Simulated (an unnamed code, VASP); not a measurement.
One calculation of SiO2, two programs

The input INCAR:

```
SYSTEM = SiO2
PREC     = Accurate       ! precision mode
ENCUT    = 520            ! plane-wave cutoff, eV
EDIFF    = 1E-7           ! SCF threshold, eV
ISMEAR   = 0              ! smearing method
SIGMA    = 0.05           ! smearing width, eV
LREAL    = .False.        ! projectors in reciprocal space
LASPH    = .True.         ! aspherical terms in the spheres
NELM     = 100            ! most SCF steps
ALGO     = Normal         ! electronic algorithm
ISIF     = 2              ! what is computed and relaxed
LWAVE    = .False.        ! write WAVECAR
LCHARG   = .True.         ! write CHGCAR
GGA      = CA             ! functional
LELF     = .True.         ! ELF
LVHAR    = .True.       
NBANDS   = 25             ! bands
```

KPOINTS

```
regular mesh
0
Gamma
  6 6 10
  0 0 0
```

File POSCAR:

```
SiO2
1.0
    4.1169743288      0.0000000000      0.0000000000
    0.0000000000      4.1169743288      0.0000000000
    0.0000000000      0.0000000000      2.3639666596
Si O
2 4
Direct
    0.5000000000      0.5000000000      0.5000000000
    0.0000000000      0.0000000000      0.0000000000
    0.6944252994      0.6944252994      0.0000000000
    0.1944252994      0.8055747006      0.5000000000
    0.3055747006      0.3055747006      0.0000000000
    0.8055747006      0.1944252994      0.5000000000
```

Input for the unnamed code:

```yaml
crystal:
  lattice:
    - [4.1169743288, 0.0, 0.0]
    - [0.0, 4.1169743288, 0.0]
    - [0.0, 0.0, 2.3639666596]
  atoms:
    - { symbol: Si, position: [0.5, 0.5, 0.5] }
    - { symbol: Si, position: [0.0, 0.0, 0.0] }
    - { symbol: O, position: [0.6944252994, 0.6944252994, 0.0] }
    - { symbol: O, position: [0.1944252994, 0.8055747006, 0.5] }
    - { symbol: O, position: [0.3055747006, 0.3055747006, 0.0] }
    - { symbol: O, position: [0.8055747006, 0.1944252994, 0.5] }
basis:
  ecutwfc: 520.0
kpoints:
  mp_grid: { grid: [6, 6, 10] }
hamiltonian:
  xc: lda
  pseudopotentials: { kind: paw, paw: { folder: soft_1 } }
scf:
  occupations: { method: gaussian, width: 0.05 }
output:
  forces: true
  stress: true
  eigenvalues: true
```

Alike in both runs: task single point; functional LDA; k mesh 6 × 6 × 10; occupations gaussian, width 0.05 eV; no spin polarisation.

|  | VASP | unnamed code |
| --- | --- | --- |
| version | VASP 6.6.1 | unnamed code |
| potentials or method | VASP PAW LDA potentials, release 64 (Si, O), cutoff 520 eV | scalar-relativistic, plane waves, PAW |
| valence electrons in the cell | 32 | 32 |

The unnamed code gave:

| Item | Value |
| --- | --- |
| gap on the k mesh at the Fermi level (eV) | 8.51 |
| least direct gap on the mesh (eV) | 8.51 |
| rms of the force components (eV/Å) | 0.506 |

Problem. What did VASP give for the same quantities?

Solution. gap on the k mesh at the Fermi level (eV): 8.49; least direct gap on the mesh (eV): 8.49; rms of the force components (eV/Å): 0.555.

LDA's correlation is that of Perdew and Zunger in VASP and of Perdew and Wang (1992) in the unnamed code. Atom by atom the forces differ by 0.050 eV/Å (rms over components).

Run times:

|  | unnamed code | VASP |
| --- | --- | --- |
| wall time | 4 s | not given |
| run on | 2 threads | 1 core |
| processor | Arm Neoverse N1 | Intel Xeon Platinum 8375C (Ice Lake) |
| launch command | `dft run input.yaml --threads 2 --pin off --max-ram 4096MiB --backend cpu --events-out ev --progress --plain --runs-dir out` | `mpirun -np 1 vasp_std > vasp.out` |

Each time is that of a single run on a shared host, so it is rough. A run may also have computed things that aren't shown. The unnamed code was a development build. These times show the scale of the cost.
